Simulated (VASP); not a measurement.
Input of a VASP 6.6.1 run:

Contents of INCAR:

```
SYSTEM = Mg3BiSb
PREC = Accurate
ENCUT = 520
EDIFF = 1E-6
ISMEAR = -1
SIGMA = 0.02
LREAL = .False.
LASPH = .True.
NELM = 60
ALGO = Normal
ISIF = 2
LWAVE = .False.
LCHARG = .False.
GGA = PE
NBANDS = 21
```

The input KPOINTS:

```
Automatic mesh
0
Gamma
  6 6 4
  0 0 0
```

The input POSCAR:

```
Mg3BiSb
1.0
    4.6537471757      0.0000000000      0.0000000000
   -2.3268735879      4.0302632770      0.0000000000
    0.0000000000      0.0000000000      7.3495512907
Mg Sb Bi
3 1 1
Direct
    0.0000000000      0.0000000000      0.0056903619
    0.3333333333      0.6666666667      0.3652097294
    0.6666666667      0.3333333333      0.6252014709
    0.6666666667      0.3333333333      0.2248053947
    0.3333333333      0.6666666667      0.7790930431
```

Potentials or basis: VASP PAW PBE potentials, release 64 (Mg, Sb, Bi_d).

The run is started by

```sh
$ cat potpaw_PBE.64/Mg/POTCAR potpaw_PBE.64/Sb/POTCAR potpaw_PBE.64/Bi_d/POTCAR > POTCAR
$ mpirun -np 1 vasp_std > vasp.out
```

**Question.** Estimate the band gap on the k mesh.

**Answer.** 0.17 eV (least direct gap 0.40 eV).

**Question.** Predict the largest force.

**Answer.** 0.018 eV/Å.

Forces in eV/Å, atoms in the order of the input:
```
Mg   0.000  0.000 -0.010
Mg   0.000  0.000  0.018
Mg   0.000  0.000  0.009
Sb   0.000  0.000 -0.013
Bi   0.000  0.000 -0.003
```

Caveat: spin-orbit coupling is left out, which moves the levels of the heavy elements. A k mesh can miss the band edges.

The PBE single point behind this (5 atoms in its input) took 67 s of wall time on one MPI rank of virtual AMD Turin. The host was shared with other jobs.
